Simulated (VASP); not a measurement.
Hf3Si2O, 6 atoms in the cell. Symmetry: P6/mmm, No. 191, hexagonal system. Conventional cell: a = 6.452 Å, b = 6.452 Å, c = 3.718 Å, α = 90.00°, β = 90.00°, γ = 120.00°. Within 3.5 Å of Hf (site symmetry mmm) lie 4 Si at 2.63 Å and 4 Hf at 3.23 Å. Within 3.5 Å of Si (site symmetry -6m2) lie 6 Hf at 2.63 Å. Within 4.9 Å of O (site symmetry 6/mmm) lie 2 O at 3.72 Å and 12 Hf at 3.72 Å and 6 Si at 3.72 Å. The cell was generated, and may not be a known phase.

* Program: VASP 6.6.1
* Task: single point
* Functional: PBE
* Potentials or basis: VASP PAW PBE potentials, release 64 (Hf_pv, Si, O)
* Cutoff: 520 eV
* k mesh: 6 × 6 × 4
* Occupations: gaussian, width 0.1 eV
* Spin: no spin polarisation
* Dipole correction: no
* Further INCAR settings: ALGO = Normal; EDIFF = 1e-06; NBANDS = 31

Potentials or basis: VASP PAW PBE potentials, release 64 (Hf_pv, Si, O).

Run with:

```console
$ cat potpaw_PBE.64/Hf_pv/POTCAR potpaw_PBE.64/Si/POTCAR potpaw_PBE.64/O/POTCAR > POTCAR
$ mpirun -np 1 vasp_std > vasp.out
```

Hardware: 1 thread of Intel(R) Xeon(R) 6975P-C (Granite Rapids) (shared host).

Problem. Estimate the wall time of this run.

Solution. Wall time 54 s on 1 thread of Intel(R) Xeon(R) 6975P-C (Granite Rapids), on a shared host, peak memory 0.28 GiB. Counts: scf iterations 23, k points 21.
